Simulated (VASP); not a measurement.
A run of VASP 6.6.1:

File INCAR:

```
SYSTEM = Ti
PREC = Accurate ; ENCUT = 600
EDIFF = 1E-6 ; ISMEAR = -1
SIGMA = 0.08 ; LREAL = .False.
LASPH = .True. ; NELM = 60
ALGO = Normal ; ISIF = 3
LWAVE = .False. ; LCHARG = .False.
IBRION = 2 ; NSW = 100
EDIFFG = -0.002
```

KPOINTS

```
regular mesh
0
Gamma
  18 18 10
  0 0 0
```

POSCAR

```
Ti
1.0
    2.9500000000      0.0000000000      0.0000000000
   -1.4750000000      2.5547749412      0.0000000000
    0.0000000000      0.0000000000      4.6800000000
Ti
2
Direct
    0.3333333333      0.6666666667      0.2500000000
    0.6666666667      0.3333333333      0.7500000000
```

Potentials or basis: VASP PAW LDA potentials, release 64 (Ti_sv).

Launch:

```console
$ cat potpaw_LDA.64/Ti_sv/POTCAR > POTCAR
$ mpirun -np 1 vasp_std > vasp.out
```

Hardware: 1 thread of Intel(R) Xeon(R) Platinum 8488C (Sapphire Rapids) (shared host).

Q: Estimate the wall time of this run.

A: Wall time 5 min on 1 thread of Intel(R) Xeon(R) Platinum 8488C (Sapphire Rapids), with other jobs on the host, peak memory 0.25 GiB. Counts: scf iterations 50, k points 222, ion steps 5.
